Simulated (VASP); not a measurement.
# Si16Ge (a cell with a defect) in VASP: a series of runs

The runs below take Si16Ge (a cell with a defect) through single point, with PBE.

All numbers are computed with VASP 6.6.1; they aren't measurements. Logs are shortened: lines on timing, memory, paths and dates and some standing lists are left out, and cuts for length are marked.

**1. The cell of the first run**

The cell holds a defect, 17 atoms: a = 7.679 Å, b = 7.679 Å, c = 7.679 Å, α = 60.00°, β = 60.00°, γ = 60.00°.

**2. Single point, PBE**

File INCAR:

```
SYSTEM = Si16Ge
PREC = Accurate ; ENCUT = 520
EDIFF = 1E-6 ; ISMEAR = 0
SIGMA = 0.02 ; LREAL = Auto
LASPH = .True. ; NELM = 100
ALGO = Normal ; ISIF = 2
LWAVE = .False. ; LCHARG = .False.
GGA = PE ; NBANDS = 53
```

File KPOINTS:

```
regular mesh
0
Gamma
  2 2 2
  0 0 0
```

File POSCAR:

```
Si16Ge
1.0
    0.0000000000      5.4300000000      5.4300000000
    5.4300000000      0.0000000000      5.4300000000
    5.4300000000      5.4300000000      0.0000000000
Si Ge
16 1
Direct
   -0.0020465009     -0.0021768877     -0.0088196133
    0.1403556169      0.1401946593      0.0790662983
    0.0169907919      0.0168340700      0.4491782689
    0.1167271639      0.1166070902      0.6128673112
   -0.0020685083      0.5128570902     -0.0088478821
    0.1103206262      0.6270482505      0.1353489871
   -0.0279522099      0.5105546041      0.5065752302
    0.1166860037      0.6536228361      0.6128267035
    0.5130242173     -0.0021930939     -0.0088999079
    0.6271795580      0.1102279926      0.1352981584
    0.5106909761     -0.0280769797      0.5065186004
    0.6537718232      0.1165760589      0.6127677716
    0.4833702578      0.4832704420      0.0498209024
    0.6271696133      0.6270469613      0.1352793738
    0.5107354512      0.5106350829      0.5064814917
    0.6082089319      0.6080947514      0.6753667587
    0.2785231123      0.2783547882      0.6646542357
```

Potentials or basis: VASP PAW PBE potentials, release 64 (Si, Ge_d).

Started as:

```
cat potpaw_PBE.64/Si/POTCAR potpaw_PBE.64/Ge_d/POTCAR > POTCAR
mpirun -np 1 vasp_std > vasp.out
```

OUTCAR:

```text
SYSTEM = Si16Ge
   PREC = Accurate
   ENCUT = 520
   EDIFF = 1E-6
   ISMEAR = 0
   LREAL = Auto
   LASPH = .True.
   NELM = 100
   ISIF = 2
   GGA = PE

 ion  position               nearest neighbor table
   1  0.998  0.998  0.991-  10 2.33   6 2.33   2 2.35   4 2.37
   2  0.140  0.140  0.079-   3 2.32   5 2.35   1 2.35   9 2.35  17 2.60
   3  0.017  0.017  0.449-   4 2.29  12 2.29   8 2.29   2 2.32
   4  0.117  0.117  0.613-   3 2.29   1 2.37  17 2.40   7 2.48  11 2.48
   5  0.998  0.513  0.991-  14 2.33   6 2.33   2 2.35   8 2.37
   6  0.110  0.627  0.135-   1 2.33   5 2.33   7 2.33  13 2.35
   7  0.972  0.511  0.507-  16 2.30   6 2.33   4 2.48   8 2.48  17 2.59
   8  0.117  0.654  0.613-   3 2.29   5 2.37  17 2.40   7 2.48  15 2.48
   9  0.513  0.998  0.991-  14 2.33  10 2.33   2 2.35  12 2.37
  10  0.627  0.110  0.135-   1 2.33   9 2.33  11 2.33  13 2.35
  11  0.511  0.972  0.507-  16 2.30  10 2.33   4 2.48  12 2.48  17 2.59
  12  0.654  0.117  0.613-   3 2.29   9 2.37  17 2.40  11 2.48  15 2.48
  13  0.483  0.483  0.050-  16 2.35  14 2.35  10 2.35   6 2.35
  14  0.627  0.627  0.135-   5 2.33   9 2.33  15 2.33  13 2.35
  15  0.511  0.511  0.506-  16 2.30  14 2.33   8 2.48  12 2.48  17 2.59
  16  0.608  0.608  0.675-  15 2.30  11 2.30   7 2.30  13 2.35
  17  0.279  0.278  0.665-  12 2.40   8 2.40   4 2.40  15 2.59  11 2.59   7 2.59   2 2.60

  LATTYP: Found a face centered cubic cell.
 ALAT       =    10.8600000000

  Lattice vectors:

 A1 = (   0.0000000000,   5.4300000000,   5.4300000000)
 A2 = (   5.4300000000,   0.0000000000,   5.4300000000)
 A3 = (   5.4300000000,   5.4300000000,   0.0000000000)

Analysis of symmetry for initial positions (statically):
=====================================================================
 Subroutine PRICEL returns:
 Original cell was already a primitive cell.

 Routine SETGRP: Setting up the symmetry group for a
 face centered cubic supercell.

 Subroutine GETGRP returns: Found  1 space group operations
 (whereof  1 operations were pure point group operations)
 out of a pool of 48 trial point group operations.

The static configuration has the point symmetry C_1 .

Analysis of symmetry for dynamics (positions and initial velocities):
=====================================================================
 Subroutine PRICEL returns:
 Original cell was already a primitive cell.

 Routine SETGRP: Setting up the symmetry group for a
 face centered cubic supercell.

 Subroutine GETGRP returns: Found  1 space group operations
 (whereof  1 operations were pure point group operations)
 out of a pool of 48 trial point group operations.

The dynamic configuration has the point symmetry C_1 .

[... 120 lines left out ...]
   TEBEG  =    0.0;   TEEND  =   0.0 temperature during run
   PSTRESS=    0.0 pullay stress
   NELECT =      78.0000    total number of electrons
   NUPDOWN=      -1.0000    fix difference up-down
   EMIN   =  10.00;   EMAX   =-10.00  energy-range for DOS
   EFERMI =   0.00;   METHOD = LEGACY
   ISMEAR =     0;   SIGMA  =   0.02  broadening in eV -4-tet -1-fermi 0-gaus
   EFERMI_NEDOS =   21; number of points for ismear=-14 and -15
   IALGO  =     38    algorithm
   IMIX   =      4    mixing-type and parameters
     AMIX     =   0.40;   BMIX     =  1.00
     AMIX_MAG =   1.60;   BMIX_MAG =  1.00
  volume/ion in A,a.u.               =      18.84       127.11
  Fermi-wavevector in a.u.,A,eV,Ry     =   1.022421  1.932096 14.222785  1.045345
  Thomas-Fermi vector in A             =   2.156100
   LORBIT       =      0    0 simple, 1 ext, 2 COOP (PROOUT), +10 PAW based schemes
   GGA     = PE    functional components
   LHFCALC =     F    Hartree Fock is set to
   AEXX    =    0.0000 exact exchange contribution
   IVDW    =     0    specifies the selected vdW correction
   LEPSILON=     F    determine dielectric tensor
   LRPA    =     F    only Hartree local field effects (RPA)
 non-spin polarized calculation
 Gauss-broadening in eV      SIGMA  =   0.02
  energy-cutoff  :      520.00
  volume of cell :      320.21
 maximum number of plane-waves:      8646
 NGX is ok and might be reduce to    60

 number of electron      78.0000001 magnetization

 Free energy of the ion-electron system (eV)
  ---------------------------------------------------
  ext. energy  EPLUGINS =         0.00000000
  ---------------------------------------------------
  free energy    TOTEN  =       -86.40071002 eV

  energy without entropy =      -86.39685372  energy(sigma->0) =      -86.39878187

 E-fermi :   6.9008     XC(G=0):  -9.7659

 val. band max:        6.7502830263   @ k =   0.0000   0.0000   0.0000
 cond. band min:       6.9067047631   @ k =   0.5000   0.0000   0.5000
 fundamental gap:      0.1564217368
 Fermi energy:         6.9007639193

 k-point     1 :       0.0000    0.0000    0.0000
  band No.  band energies     occupation
      1     -18.1867      2.00000
      2     -18.1867      2.00000
      3     -18.1790      2.00000
      4     -18.1608      2.00000
      5     -18.1607      2.00000
      6      -6.4368      2.00000
[... 421 lines left out ...]
     50      10.3361      0.00000
     51      10.5108      0.00000
 [bands above 51 left out]

------------------------ aborting loop because EDIFF is reached ----------------------------------------

  FORCE on cell =-STRESS in cart. coord.  units (eV):
  Direction    XX          YY          ZZ          XY          YZ          ZX
  --------------------------------------------------------------------------------------
  -------------------------------------------------------------------------------------
  Total       12.0430630     12.0421868     12.0557388     -1.7486877      1.7466360      1.7444415
  in kB       60.2584636     60.2540795     60.3218882     -8.7497037      8.7394380      8.7284578
  external PRESSURE =      60.2781438 kB  Pullay stress =       0.0000000 kB

 VOLUME and BASIS-vectors are now :
 -----------------------------------------------------------------------------
  energy-cutoff  :      520.00
  volume of cell :      320.21
      direct lattice vectors                 reciprocal lattice vectors
     0.000000000  5.430000000  5.430000000    -0.092081031  0.092081031  0.092081031
     5.430000000  0.000000000  5.430000000     0.092081031 -0.092081031  0.092081031
     5.430000000  5.430000000  0.000000000     0.092081031  0.092081031 -0.092081031

 POSITION                                       TOTAL-FORCE (eV/Angst)
 -----------------------------------------------------------------------------------
     10.80029     10.80100     10.83707        -0.005848     -0.005528     -0.001677
      1.19059      1.19146      1.52339         0.003618      0.003481     -0.004167
      2.53045      2.53130      0.18367        -0.012170     -0.012572      0.012245
      3.96105      3.96170      1.26700        -0.028486     -0.028184      0.017671
      8.16677     10.80072      8.20358         0.001940     -0.005659      0.006272
      4.13982      1.33399      4.00391        -0.023081      0.001046      0.021888
[... 9 lines left out ...]
      6.96920      6.96982      6.60453        -0.080586     -0.081066      0.081164
      5.12054      5.12145      3.02385         0.366466      0.366232     -0.367649
 -----------------------------------------------------------------------------------
    total drift:                                0.005297      0.001590     -0.001314

  FREE ENERGIE OF THE ION-ELECTRON SYSTEM (eV)
  ---------------------------------------------------
  free  energy   TOTEN  =       -86.4007100245 eV

  energy  without entropy=      -86.3968537228  energy(sigma->0) =      -86.39878187
```

Wall time 1.9 min (1 thread of Intel Xeon 6975P-C (Granite Rapids), shared host); peak memory 0.49 GiB.

What came out:

- Free energy: -86.4007 eV
- Pressure: 6.0 GPa
- Largest force: 0.635 eV/Å
- Band gap on the k mesh: zero (bands 39 and 40 overlap by 0.16 eV)

Forces in eV/Å, atoms in the order of the input:
```
Si  -0.006 -0.006 -0.002
Si   0.004  0.003 -0.004
Si  -0.012 -0.013  0.012
Si  -0.028 -0.028  0.018
Si   0.002 -0.006  0.006
Si  -0.023  0.001  0.022
Si  -0.042  0.023  0.042
Si  -0.017 -0.029  0.029
Si  -0.006  0.002  0.006
Si   0.001 -0.023  0.022
Si   0.023 -0.041  0.042
Si  -0.029 -0.017  0.029
Si  -0.090 -0.090  0.091
Si  -0.022 -0.022 -0.002
Si  -0.042 -0.041 -0.024
Si  -0.081 -0.081  0.081
Ge   0.366  0.366 -0.368
```

Stress tensor (GPa, compression positive):
```
 6.03 -0.87  0.87
-0.87  6.03  0.87
 0.87  0.87  6.03
```

Caveat: the k points lie up to 0.50 Å⁻¹ apart.

**3. Single point, PBE**

File INCAR:

```
SYSTEM = Si16Ge
  PREC = Accurate
  ENCUT = 520
  EDIFF = 1E-7
  ISMEAR = 0
  SIGMA = 0.02
  LREAL = Auto
  LASPH = .TRUE.
  NELM = 60
  ALGO = Normal
  ISIF = 2
  LWAVE = .FALSE.
  LCHARG = .TRUE.
  GGA = PE
  LELF = .TRUE.
  LVHAR = .TRUE.
  NBANDS = 53
```

File KPOINTS:

```
regular mesh
0
G
  2 2 2
  0 0 0
```

File POSCAR:

```
Si16Ge
1.0
    0.0000000000      5.4300000000      5.4300000000
    5.4300000000      0.0000000000      5.4300000000
    5.4300000000      5.4300000000      0.0000000000
Si Ge
16 1
Direct
   -0.0001233886     -0.0000777164     -0.0125653775
    0.1422761510      0.1422785451      0.0733802026
    0.0170565378      0.0171040516      0.4489058932
    0.1168725599      0.1167988950      0.6162823204
   -0.0001112339      0.5129819521     -0.0126419890
    0.1058127993      0.6294652855      0.1354074586
   -0.0395790976      0.5155763352      0.5084820442
    0.1170236648      0.6501509208      0.6161919890
    0.5129912523     -0.0000422652     -0.0127441068
    0.6294210866      0.1059590239      0.1352761510
    0.5155511971     -0.0395699816      0.5083184162
    0.6500463168      0.1170953039      0.6160772560
    0.4740909761      0.4742016575      0.0776114180
    0.6294378453      0.6295111418      0.1351604972
    0.5156918969      0.5158941068      0.5081780847
    0.6006242173      0.6007116943      0.6980853591
    0.3259457643      0.3260024862      0.5221691529
```

Potentials or basis: VASP PAW PBE potentials, release 64 (Si, Ge_d).

Started as:

```
cat potpaw_PBE.64/Si/POTCAR potpaw_PBE.64/Ge_d/POTCAR > POTCAR
mpirun -np 1 vasp_std > vasp.out
```

OUTCAR:

```text
SYSTEM = Si16Ge
   PREC = Accurate
   ENCUT = 520
   EDIFF = 1E-7
   ISMEAR = 0
   LREAL = Auto
   LASPH = .TRUE.
   NELM = 60
   ISIF = 2
   GGA = PE

 ion  position               nearest neighbor table
   1  1.000  1.000  0.987-  10 2.33   6 2.33   4 2.33   2 2.34
   2  0.142  0.142  0.073-   5 2.34   9 2.34   1 2.34   3 2.35
   3  0.017  0.017  0.449-   4 2.32   8 2.32  12 2.32   2 2.35
   4  0.117  0.117  0.616-   3 2.32   1 2.33  17 2.44  11 2.51   7 2.51
   5  1.000  0.513  0.987-  14 2.33   6 2.33   8 2.33   2 2.34
   6  0.106  0.629  0.135-   1 2.33   5 2.33   7 2.34  13 2.35
[... 655 lines left out ...]
  Total       11.2496004     11.2210572     11.2781503     -1.2787417      1.3029473      1.3319849
  in kB       56.2883081     56.1454897     56.4311596     -6.3982903      6.5194048      6.6646969
  external PRESSURE =      56.2883191 kB  Pullay stress =       0.0000000 kB

 VOLUME and BASIS-vectors are now :
 -----------------------------------------------------------------------------
  energy-cutoff  :      520.00
  volume of cell :      320.21
      direct lattice vectors                 reciprocal lattice vectors
     0.000000000  5.430000000  5.430000000    -0.092081031  0.092081031  0.092081031
     5.430000000  0.000000000  5.430000000     0.092081031 -0.092081031  0.092081031
     5.430000000  5.430000000  0.000000000     0.092081031  0.092081031 -0.092081031

 POSITION                                       TOTAL-FORCE (eV/Angst)
 -----------------------------------------------------------------------------------
     10.79135     10.79110     10.85891        -0.004202     -0.004779      0.010036
      1.17103      1.17101      1.54513         0.006358      0.006095     -0.007346
      2.53043      2.53018      0.18549         0.006025      0.006952     -0.005636
      3.98063      3.98103      1.26884        -0.000779      0.000938     -0.002609
      8.14685     10.79075      8.21489        -0.009658     -0.004693      0.004680
      4.15326      1.30983      3.99256        -0.000229     -0.000587      0.000606
[... 9 lines left out ...]
      7.05247      7.05199      6.52325        -0.008119     -0.010301      0.006573
      4.60557      4.60526      3.54008         0.010414      0.012568     -0.007240
 -----------------------------------------------------------------------------------
    total drift:                                0.008387      0.008605     -0.011948

  FREE ENERGIE OF THE ION-ELECTRON SYSTEM (eV)
  ---------------------------------------------------
  free  energy   TOTEN  =       -86.3460440945 eV

  energy  without entropy=      -86.3410716163  energy(sigma->0) =      -86.34355786
```

OSZICAR:

```text
N       E                     dE             d eps       ncg     rms          rms(c)
DAV:   1     0.383010762445E+03    0.38301E+03   -0.30244E+04  1087   0.159E+03
DAV:   2    -0.248360805562E+02   -0.40785E+03   -0.37547E+03   933   0.387E+02
DAV:   3    -0.845024639064E+02   -0.59666E+02   -0.56929E+02  1037   0.102E+02
DAV:   4    -0.877438476237E+02   -0.32414E+01   -0.31928E+01  1056   0.275E+01
DAV:   5    -0.878579678200E+02   -0.11412E+00   -0.11388E+00  1080   0.489E+00    0.142E+01
DAV:   6    -0.867867857022E+02    0.10712E+01   -0.70265E-01  1024   0.261E+00    0.859E+00
DAV:   7    -0.863427786940E+02    0.44401E+00   -0.11815E+00   984   0.340E+00    0.701E-01
DAV:   8    -0.863483125633E+02   -0.55339E-02   -0.11739E-01  1032   0.133E+00    0.477E-01
DAV:   9    -0.863444480688E+02    0.38645E-02   -0.15523E-02  1072   0.589E-01    0.302E-01
DAV:  10    -0.863455473769E+02   -0.10993E-02   -0.62238E-03  1072   0.339E-01    0.140E-01
DAV:  11    -0.863459278003E+02   -0.38042E-03   -0.82373E-04  1072   0.167E-01    0.819E-02
DAV:  12    -0.863460303267E+02   -0.10253E-03   -0.20154E-04   976   0.552E-02    0.225E-02
DAV:  13    -0.863460421551E+02   -0.11828E-04   -0.41860E-05  1040   0.259E-02    0.104E-02
DAV:  14    -0.863460439416E+02   -0.17865E-05   -0.53702E-06  1024   0.834E-03    0.330E-03
DAV:  15    -0.863460440982E+02   -0.15659E-06   -0.54390E-07  1056   0.362E-03    0.167E-03
DAV:  16    -0.863460440945E+02    0.36662E-08   -0.16033E-07   728   0.216E-03
   1 F= -.86346044E+02 E0= -.86343558E+02  d E =-.497248E-02
```

It took 3.7 min on 1 thread of Intel Xeon 6975P-C (Granite Rapids), shared host; peak memory 0.48 GiB.

Results:

| Item | Value |
| --- | --- |
| Free energy | -86.3460 eV |
| Pressure | 5.6 GPa |
| Largest force | 0.025 eV/Å |
| Band gap on the k mesh | 0.02 eV |

Forces in eV/Å, atoms in the order of the input:
```
Si  -0.004 -0.005  0.010
Si   0.006  0.006 -0.007
Si   0.006  0.007 -0.006
Si  -0.001  0.001 -0.003
Si  -0.010 -0.005  0.005
Si   0.000 -0.001  0.001
Si  -0.009  0.002  0.006
Si   0.001  0.001  0.000
Si  -0.005 -0.009  0.005
Si   0.000  0.000  0.000
Si   0.000 -0.009  0.003
Si   0.002  0.000 -0.002
Si   0.014  0.014 -0.014
Si   0.000  0.000  0.000
Si  -0.003 -0.006  0.002
Si  -0.008 -0.010  0.007
Ge   0.010  0.013 -0.007
```

Caveat: the k points lie up to 0.50 Å⁻¹ apart.

(Continued in part 2 of 2.)

The gap in the log of VASP goes by the Fermi energy; the results here count the filled bands.